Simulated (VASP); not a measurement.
# WS2 in VASP: single point with PBEsol+D4

Aim: the single point of WS2 with PBEsol+D4.

All numbers are computed with VASP 6.6.1; they aren't measurements. Logs are shortened: lines on timing, memory, paths and dates and some standing lists are left out, and cuts for length are marked.

## (1) The cell of the first run

The cell holds a slab with vacuum, 9 atoms: a = 5.423 Å, b = 5.423 Å, c = 24.493 Å, α = 90.00°, β = 90.00°, γ = 120.00°.

## (2) Single point, PBEsol+D4

INCAR

```
  ALGO = Normal
  DIPOL = 0.5 0.5 0.624
  EDIFF = 1E-6
  ENCUT = 400
  GGA = PS
  GGA_COMPAT = False
  IDIPOL = 3
  ISIF = 2
  ISMEAR = 0
  IVDW = 13
  LASPH = True
  LCHARG = False
  LDIPOL = True
  LREAL = False
  LWAVE = False
  NBANDS = 49
  NELM = 120
  NELMDL = -8
  PREC = Accurate
  SIGMA = 0.04
```

KPOINTS

```
k-points
0
Gamma
  9 9 1
```

POSCAR

```
WS2
1.0
    0.0000000285      5.4225971404      0.0000000000
   -4.6961068924     -2.7112985455      0.0000000000
    0.0000000000      0.0000000000     24.4930624751
S W
6 3
Direct
    0.3333276325      0.8332555264      0.5595082890
   -0.0000721061      0.1666723675      0.5595082890
    0.6667444736      0.5000721061      0.5595082890
    0.3332925836      0.8333859969      0.6884466661
    0.0000934133      0.1667074164      0.6884466661
    0.6666140031      0.4999065867      0.6884466661
    0.6667243350      0.1666513970      0.6244452461
    0.3333486030      0.5000729380      0.6244452461
   -0.0000729380      0.8332756650      0.6244452461
```

Potentials or basis: VASP PAW PBE potentials, release 64 (S, W_sv).

Command:

```sh
> cat potpaw_PBE.64/S/POTCAR potpaw_PBE.64/W_sv/POTCAR > POTCAR
> mpirun -np 1 vasp_std > vasp.out
```

OUTCAR:

```text
EDIFF = 1E-6
   ENCUT = 400
   GGA = PS
   ISIF = 2
   ISMEAR = 0
   IVDW = 13
   LASPH = True
   LREAL = False
   NELM = 120
   NELMDL = -8
   PREC = Accurate

 ion  position               nearest neighbor table
   1  0.333  0.833  0.560-   8 2.41   7 2.41   9 2.41
   2  1.000  0.167  0.560-   7 2.41   9 2.41   8 2.41
   3  0.667  0.500  0.560-   9 2.41   8 2.41   7 2.41
   4  0.333  0.833  0.688-   9 2.39   8 2.39   7 2.39
   5  0.000  0.167  0.688-   8 2.39   7 2.39   9 2.39
   6  0.667  0.500  0.688-   7 2.39   9 2.39   8 2.39
   7  0.667  0.167  0.624-   6 2.39   5 2.39   4 2.39   2 2.41   1 2.41   3 2.41   9 3.13   8 3.13
                             8 3.13   9 3.13   8 3.13   9 3.13
   8  0.333  0.500  0.624-   5 2.39   4 2.39   6 2.39   1 2.41   3 2.41   2 2.41   9 3.13   7 3.13
                             9 3.13   7 3.13   7 3.13   9 3.13
   9  1.000  0.833  0.624-   4 2.39   6 2.39   5 2.39   3 2.41   2 2.41   1 2.41   7 3.13   8 3.13
                             8 3.13   7 3.13   7 3.13   8 3.13

  LATTYP: Found a hexagonal cell.
 ALAT       =     5.4225971404
 C/A-ratio  =     4.5168508449

  Lattice vectors:

 A1 = (   0.0000000285,   5.4225971404,   0.0000000000)
 A2 = (  -4.6961068924,  -2.7112985455,   0.0000000000)
 A3 = (   0.0000000000,   0.0000000000,  24.4930624751)

Analysis of symmetry for initial positions (statically):
=====================================================================
 Subroutine PRICEL returns:
 Original cell was already a primitive cell.

 Routine SETGRP: Setting up the symmetry group for a
 hexagonal supercell.

 Subroutine GETGRP returns: Found  3 space group operations
 (whereof  1 operations were pure point group operations)
 out of a pool of 24 trial point group operations.

The static configuration has the point symmetry C_1 .
 The point group associated with its full space group is C_3 .

Analysis of symmetry for dynamics (positions and initial velocities):
=====================================================================
 Subroutine PRICEL returns:
 Original cell was already a primitive cell.

 Routine SETGRP: Setting up the symmetry group for a
 hexagonal supercell.

 Subroutine GETGRP returns: Found  3 space group operations
 (whereof  1 operations were pure point group operations)
 out of a pool of 24 trial point group operations.

The dynamic configuration has the point symmetry C_1 .
 The point group associated with its full space group is C_3 .

 Subroutine INISYM returns: Found  3 space group operations
 (whereof  1 operations are pure point group operations),
 and found     1 'primitive' translations

----------------------------------------------------------------------------------------

                                     Primitive cell

  volume of cell :     623.7182

  direct lattice vectors                    reciprocal lattice vectors
     0.000000029  5.422597140  0.000000000    -0.106471170  0.184413479  0.000000000
    -4.696106892 -2.711298546  0.000000000    -0.212942343  0.000000001  0.000000000
     0.000000000  0.000000000 24.493062475     0.000000000  0.000000000  0.040827888

  length of vectors
     5.422597140  5.422597140 24.493062475     0.212942343  0.212942343  0.040827888

  position of ions in fractional coordinates (direct lattice)
     0.333327633  0.833255526  0.559508289
     0.999927894  0.166672367  0.559508289
     0.666744474  0.500072106  0.559508289
     0.333292584  0.833385997  0.688446666
     0.000093413  0.166707416  0.688446666
     0.666614003  0.499906587  0.688446666
     0.666724335  0.166651397  0.624445246
     0.333348603  0.500072938  0.624445246
     0.999927062  0.833275665  0.624445246

  ion indices of the primitive-cell ions
   primitive index   ion index
                 1           1
                 2           2
                 3           3
                 4           4
                 5           5
                 6           6
                 7           7
                 8           8
                 9           9

----------------------------------------------------------------------------------------

 KPOINTS: k-points

Automatic generation of k-mesh.
 Grid dimensions read from file:
 generate k-points for:    9    9    1

 Generating k-lattice:

  Cartesian coordinates                     Fractional coordinates (reciprocal lattice)
    -0.011830130  0.020490387  0.000000000     0.111111111 -0.000000000  0.000000000
    -0.023660260  0.000000000  0.000000000     0.000000000  0.111111111  0.000000000
     0.000000000  0.000000000  0.040827888     0.000000000  0.000000000  1.000000000

  Length of vectors
     0.023660260  0.023660260  0.040827888

  Shift w.r.t. Gamma in fractional coordinates (k-lattice)
     0.000000000  0.000000000  0.000000000

 Subroutine IBZKPT returns following result:
 ===========================================

 Found     15 irreducible k-points:

 Following reciprocal coordinates:
            Coordinates               Weight
  0.000000  0.000000  0.000000      1.000000
  0.111111 -0.000000  0.000000      6.000000
  0.222222 -0.000000  0.000000      6.000000
  0.333333 -0.000000  0.000000      6.000000
  0.444444 -0.000000  0.000000      6.000000
  0.111111  0.111111  0.000000      6.000000
  0.222222  0.111111  0.000000      6.000000
 -0.222222  0.333333  0.000000      6.000000
  0.333333  0.111111  0.000000      6.000000
 -0.333333  0.444444  0.000000      6.000000
  0.444444  0.111111  0.000000      6.000000
  0.222222  0.222222  0.000000      6.000000
  0.333333  0.222222  0.000000      6.000000
 -0.333333 -0.444444  0.000000      6.000000
  0.333333  0.333333  0.000000      2.000000
   k-points           NKPTS =     15   k-points in BZ     NKDIM =     15   number of bands    NBANDS=     49
   number of dos      NEDOS =    301   number of ions     NIONS =      9
   total plane-waves  NPLWV = 207360
   dimension x,y,z NGX =    36 NGY =   36 NGZ =  160
   dimension x,y,z NGXF=    72 NGYF=   72 NGZF=  320
   ions per type =               6   3
   NGX,Y,Z   is equivalent  to a cutoff of  11.04, 11.04, 10.86 a.u.
   NGXF,Y,Z  is equivalent  to a cutoff of  22.07, 22.07, 21.72 a.u.
 SYSTEM =  unknown system
   PREC   = accura    normal or accurate (medium, high low for compatibility)
   ISTART =      0    job   : 0-new  1-cont  2-samecut
   ICHARG =      2    charge: 1-file 2-atom 10-const
   ISPIN  =      1    spin polarized calculation?
   LNONCOLLINEAR =      F non collinear calculations
   LSORBIT =      F    spin-orbit coupling
   LASPH  =      T    aspherical Exc in radial PAW
   ENCUT  =  400.0 eV  29.40 Ry    5.42 a.u.   8.84  8.84 39.94*2*pi/ulx,y,z
   NELM   =    120;   NELMIN=  2; NELMDL= -8     # of ELM steps
   EDIFF  = 0.1E-05   stopping-criterion for ELM
   LREAL  =      F    real-space projection
   EDIFFG = 0.1E-04   stopping-criterion for IOM
   NSW    =      0    number of steps for IOM
   IBRION =     -1    ionic relax: 0-MD 1-quasi-New 2-CG
   NFREE  =      0    steps in history (QN), initial steepest desc. (CG)
   ISIF   =      2    stress and relaxation
   ISYM   =      2    0-nonsym 1-usesym 2-fastsym
   POTIM  = 0.5000    time-step for ionic-motion
   TEBEG  =    0.0;   TEEND  =   0.0 temperature during run
   PSTRESS=    0.0 pullay stress
   NELECT =      78.0000    total number of electrons
   NUPDOWN=      -1.0000    fix difference up-down
   EMIN   =  10.00;   EMAX   =-10.00  energy-range for DOS
   EFERMI =   0.00;   METHOD = LEGACY
   ISMEAR =     0;   SIGMA  =   0.04  broadening in eV -4-tet -1-fermi 0-gaus
   EFERMI_NEDOS =   21; number of points for ismear=-14 and -15
   IALGO  =     38    algorithm
   IMIX   =      4    mixing-type and parameters
     AMIX     =   0.40;   BMIX     =  1.00
     AMIX_MAG =   1.60;   BMIX_MAG =  1.00
  volume/ion in A,a.u.               =      69.30       467.67
  Fermi-wavevector in a.u.,A,eV,Ry     =   0.818673  1.547067  9.118961  0.670225
  Thomas-Fermi vector in A             =   1.929341
   LORBIT       =      0    0 simple, 1 ext, 2 COOP (PROOUT), +10 PAW based schemes
   GGA     = PS    functional components
   LHFCALC =     F    Hartree Fock is set to
   AEXX    =    0.0000 exact exchange contribution
   IVDW    =    13    specifies the selected vdW correction
   LEPSILON=     F    determine dielectric tensor
   LRPA    =     F    only Hartree local field effects (RPA)
 non-spin polarized calculation
 Gauss-broadening in eV      SIGMA  =   0.04
  energy-cutoff  :      400.00
  volume of cell :      623.72
 maximum number of plane-waves:     11356
   NGX = 17   NGY = 17   NGZ = 79

 dipolmoment           0.000000      0.000000     -0.000550 electrons x Angstroem

 number of electron      78.0000031 magnetization

 dipolmoment           0.000000      0.000000      0.001815 electrons x Angstroem

 Free energy of the ion-electron system (eV)
  ---------------------------------------------------
  ext. energy  EPLUGINS =         0.00000000
  ---------------------------------------------------
  free energy    TOTEN  =       -75.72673249 eV

  energy without entropy =      -75.72673249  energy(sigma->0) =      -75.72673249

 E-fermi :  -2.1904     XC(G=0):  -3.2216

 val. band max:       -2.4934104819   @ k =   0.0000   0.0000   0.0000
 cond. band min:      -0.4938224986   @ k =   0.4444  -0.0000   0.0000
 fundamental gap:      1.9995879833
 Fermi energy:        -2.1904024371

 k-point     1 :       0.0000    0.0000    0.0000
  band No.  band energies     occupation
      1     -76.3968      2.00000
      2     -76.3728      2.00000
      3     -76.3728      2.00000
      4     -40.7646      2.00000
      5     -40.7646      2.00000
      6     -40.7269      2.00000
[... 41 lines left out ...]
     48       1.6601      0.00000
     49       1.6601      0.00000
[... 726 lines left out ...]
     48       1.2337      0.00000
     49       2.1152      0.00000

------------------------ aborting loop because EDIFF is reached ----------------------------------------

 vacuum level on the upper side and lower side of the slab       (xc-potential included)        -0.001        -0.014

  DFT-D4 for vdW energy calculation

  Edisp (eV):   -1.57422

  FORCE on cell =-STRESS in cart. coord.  units (eV):
  Direction    XX          YY          ZZ          XY          YZ          ZX
  --------------------------------------------------------------------------------------
  -------------------------------------------------------------------------------------
  Total      -0.49481    -0.49481    -1.54852    -0.00000    -0.00000    -0.00000
  in kB      -1.27104    -1.27104    -3.97777    -0.00000    -0.00000    -0.00000
  external pressure =       -2.17 kB  Pullay stress =        0.00 kB

 VOLUME and BASIS-vectors are now :
 -----------------------------------------------------------------------------
  energy-cutoff  :      400.00
  volume of cell :      623.72
      direct lattice vectors                 reciprocal lattice vectors
     0.000000029  5.422597140  0.000000000    -0.106471170  0.184413479  0.000000000
    -4.696106892 -2.711298546  0.000000000    -0.212942343  0.000000001  0.000000000
     0.000000000  0.000000000 24.493062475     0.000000000  0.000000000  0.040827888

 POSITION                                       TOTAL-FORCE (eV/Angst)
 -----------------------------------------------------------------------------------
     -3.91306     -0.45170     13.70407        -0.007143     -0.004434      0.345888
     -0.78271      4.97031     13.70407        -0.000269      0.008403      0.345888
     -2.34839      2.25964     13.70407         0.007411     -0.003969      0.345888
     -3.91367     -0.45225     16.86217         0.001694      0.003491      0.036928
     -0.78288     -0.45149     16.86217         0.002176     -0.003213      0.036928
     -2.34761      2.25938     16.86217        -0.003871     -0.000278      0.036928
     -0.78261      3.16354     15.29458        -0.000857     -0.012349     -0.382816
     -2.34840      0.45177     15.29458         0.011123      0.005432     -0.382816
     -3.91315      3.16294     15.29458        -0.010266      0.006917     -0.382816
 -----------------------------------------------------------------------------------
    total drift:                                0.000001     -0.000001     -0.002075

  FREE ENERGIE OF THE ION-ELECTRON SYSTEM (eV)
  ---------------------------------------------------
  free  energy   TOTEN  =       -77.3009529968 eV

  energy  without entropy=      -77.3009529968  energy(sigma->0) =      -77.30095300

 vacuum level on the upper side and lower side of the slab         3.178         3.165
```

It took 6.5 min on 1 thread of Intel Xeon Platinum 8375C at 2.90GHz (Ice Lake), shared host; peak memory 0.58 GiB.

What came out:

```
Free energy                : -77.3010 eV
Largest force              : 0.383 eV/Å
Band gap on the k mesh     : 2.00 eV
Dispersion energy per atom : -0.175 eV
```

Forces in eV/Å, atoms in the order of the input:
```
S   -0.007 -0.004  0.346
S    0.000  0.008  0.346
S    0.007 -0.004  0.346
S    0.002  0.003  0.037
S    0.002 -0.003  0.037
S   -0.004  0.000  0.037
W   -0.001 -0.012 -0.383
W    0.011  0.005 -0.383
W   -0.010  0.007 -0.383
```

Levels at points of the mesh, in eV from the valence-band top:
| k point | band 35 | band 36 | band 37 | band 38 | band 39 | band 40 | band 41 | band 42 | band 43 | band 44 |
| --- | --- | --- | --- | --- | --- | --- | --- | --- | --- | --- |
| (0.00, 0.00, 0.00) | -1.50 | -1.50 | -0.23 | 0.00 | 0.00 | 2.03 | 2.03 | 3.01 | 3.01 | 3.17 |

Caveat: the PAW data sets were made with another functional, which shifts forces and pressure a little; spin-orbit coupling is left out, which moves the levels of the heavy elements.
